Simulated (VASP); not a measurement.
A run of VASP 6.6.1 is set up as follows.

Contents of POSCAR:

```
MgI2
1.0
    4.0532827332      0.0000000000      0.0000000000
   -2.0266413666      3.6002521186      0.0000000000
    0.0000000000      0.0000000000      6.8733252339
Mg I
1 2
Direct
    0.0000000000      0.0000000000      0.0000000000
    0.3330935451      0.6661870903      0.2448366846
    0.6669064549      0.3338129097      0.7551633154
```

INCAR.step1

```
PREC     = Accurate       # precision mode
ENCUT    = 520            # plane-wave cutoff, eV
ISMEAR   = 0              # smearing method
SIGMA    = 0.01           # smearing width, eV
LREAL    = False          # projectors in reciprocal space
LASPH    = True           # aspherical terms in the spheres
NELM     = 100            # most SCF steps
NBANDS   = 15             # bands
GGA      = PE             # functional
ALGO     = Normal         # electronic algorithm
EDIFF    = 1E-4           # SCF threshold, eV
LWAVE    = True           # write WAVECAR
LCHARG   = False          # write CHGCAR
```

Contents of INCAR.step2:

```
PREC     = Accurate       # precision mode
ENCUT    = 520            # plane-wave cutoff, eV
EDIFF    = 1E-6           # SCF threshold, eV
ISMEAR   = 0              # smearing method
SIGMA    = 0.01           # smearing width, eV
LREAL    = False          # projectors in reciprocal space
LASPH    = True           # aspherical terms in the spheres
NELM     = 100            # most SCF steps
ALGO     = Normal         # electronic algorithm
ISIF     = 2              # what is computed and relaxed
LWAVE    = False          # write WAVECAR
LCHARG   = False          # write CHGCAR
METAGGA  = R2SCAN         # meta-GGA
LMIXTAU  = True         
NBANDS   = 15             # bands
ISTART   = 1
```

Contents of KPOINTS:

```
regular mesh
0
Gamma
  12 12 4
```

Potentials or basis: VASP PAW PBE potentials, release 64 (Mg, I).

Launch:

```sh
$ cat potpaw_PBE.64/Mg/POTCAR potpaw_PBE.64/I/POTCAR > POTCAR
$ cp INCAR.step1 INCAR
$ mpirun -np 1 vasp_std > vasp.out
$ cp INCAR.step2 INCAR
$ mpirun -np 1 vasp_std > vasp.out
```

(1) Estimate the pressure.

(2) Predict the largest force.

(3) What does it give for the band gap on the k mesh?

## Answers

(1) 1.2 GPa.

(2) 0.045 eV/Å.

(3) 4.05 eV (least direct gap 4.57 eV).

Caveat: the cell differs from its parent crystal (uniaxial x strain -2.5%); the PAW data sets were made with another functional, which shifts forces and pressure a little; spin-orbit coupling is left out, which moves the levels of the heavy elements.

Run time: the r2SCAN single point behind this (3 atoms in its input) took 29 min on one MPI rank of Intel Xeon 8259CL. The host was shared with other jobs, which can slow a run.
